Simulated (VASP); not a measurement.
Write the native input for VASP 6.6.1 that does the following.

| Property | Result |
| --- | --- |
| Task | relaxation of cell and atoms |
| Functional | PBE |
| Potentials or basis | VASP PAW PBE potentials, release 64 (Cr_pv, C) |
| Cutoff | 600 eV |
| k mesh | 12 × 12 × 2 |
| Occupations | gaussian, width 0.1 eV |
| Spin | no spin polarisation |
| Dipole correction | no |
| Further INCAR settings | ALGO = Normal; EDIFF = 1e-07; IBRION = 2; EDIFFG = -0.01; NSW = 100; ISIF = 3 |

The structure of CrC2 lies in POSCAR:

```
CrC2
1.0
    2.5880520165      0.0000000000      0.0000000000
   -1.2940260083      2.2413187926      0.0000000000
    0.0000000000      0.0000000000     15.6997479366
Cr C
4 8
Direct
    0.6666666667      0.3333333333      0.8919676354
    0.3333333333      0.6666666667      0.1080323646
    0.3333333333      0.6666666667      0.3919676354
    0.6666666667      0.3333333333      0.6080323646
    0.0000000000      0.0000000000      0.7500000000
    0.3333333333      0.6666666667      0.7500000000
    0.6666666667      0.3333333333      0.0210680076
    0.3333333333      0.6666666667      0.9789319924
    0.3333333333      0.6666666667      0.5210680076
    0.6666666667      0.3333333333      0.4789319924
    0.0000000000      0.0000000000      0.2500000000
    0.6666666667      0.3333333333      0.2500000000
```

One way to write it, as run:

INCAR

```
  PREC = Accurate
  ENCUT = 600
  EDIFF = 1E-7
  ISMEAR = 0
  SIGMA = 0.1
  LREAL = F
  LASPH = T
  NELM = 120
  ALGO = Normal
  ISIF = 3
  LWAVE = F
  LCHARG = F
  GGA = PE
  IBRION = 2
  NSW = 100
  EDIFFG = -0.01
  GGA_COMPAT = F
  NELMIN = 4
```

KPOINTS

```
Automatic mesh
0
Gamma
  12 12 2
```

Potentials or basis: VASP PAW PBE potentials, release 64 (Cr_pv, C).

Run with:

```console
$ cat potpaw_PBE.64/Cr_pv/POTCAR potpaw_PBE.64/C/POTCAR > POTCAR
$ mpirun -np 1 vasp_std > vasp.out
```

Results of the run:

```yaml
Relaxed_volume: 7.60 Å³/atom
Relaxed_cell: a = 2.586 Å, b = 2.586 Å, c = 15.738 Å, α = 90.00°, β = 90.00°, γ = 120.00°
Space_group_after_relaxing_to_0.1_Å: P6_3/mmc (No. 194)
Energy_gained_by_relaxing: 0.1 meV/atom
Ionic_steps: 5
Pressure_after_relaxing: 0.2 GPa
Largest_force_after_relaxing: 0.007 eV/Å
Band_gap_on_the_k_mesh: zero (bands 40 and 41 overlap by 0.49 eV)
```

Caveat: the run has no spin polarisation.

It took 10 min on 1 thread of Oxide Virtual Turin-like Processor, on a shared host, peak memory 0.32 GiB.
